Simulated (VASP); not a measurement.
Crystal: Cu.

```
Cu
1.0
     2.56000    0.00000    0.00000
    -1.28000    2.21703    0.00000
     0.00000    0.00000    4.18048
Cu
2
Cartesian
  0.0000 1.4780 1.0451
  1.2800 0.7390 3.1354
```

This isn't the form of Cu at room conditions, which is fcc.

| Item | Value |
| --- | --- |
| Program | VASP 6.6.1 |
| Task | relaxation of cell and atoms |
| Functional | LDA |
| Potentials or basis | VASP PAW LDA potentials, release 64 (Cu) |
| Cutoff | 600 eV |
| k mesh | 11 × 11 × 6 |
| Occupations | gaussian, width 0.1 eV |
| Spin | no spin polarisation |

At the start: pressure -12.1 GPa; volume 11.86 Å³/atom.

Q: Where does the relaxation end?

A: Over 8 steps the energy falls by 38.9 meV/atom and the volume is 10.94 Å³/atom (-7.8 %); space group P6_3/mmc (No. 194, to 0.1 Å) before and after.

Step by step:
| step | energy change (eV) | largest force (eV/Å) | pressure (GPa) | volume (Å³) |
| --- | --- | --- | --- | --- |
| 1 | 0.0000 | 0.0000 | -12.14 | 23.73 |
| 2 | -0.0424 | 0.0000 | 10.81 | 20.77 |
| 3 | -0.0774 | 0.0000 | 0.04 | 21.87 |
| 4 | -0.0773 | 0.0000 | 0.29 | 21.84 |
| 5 | -0.0777 | 0.0000 | 0.30 | 21.84 |
| 6 | -0.0778 | 0.0000 | 0.26 | 21.85 |
| 7 | -0.0778 | 0.0000 | -0.19 | 21.90 |
| 8 | -0.0778 | 0.0000 | -0.01 | 21.88 |

Final structure:
```yaml
crystal:
  lattice:
    - [2.48167, 0.00000, 0.00000]
    - [-1.24083, 2.14919, 0.00000]
    - [0.00000, 0.00000, 4.10210]
  atoms:
    - { symbol: Cu, position: [0.33333, 0.66667, 0.25000] }
    - { symbol: Cu, position: [0.66667, 0.33333, 0.75000] }
```

Timing: the LDA cell relaxation behind this (2 atoms in its input) took 99 s (wall time) on one MPI rank of Intel Xeon 8481C. The command was `mpirun -np 1 vasp_std > vasp.out`. The host was shared with other jobs.
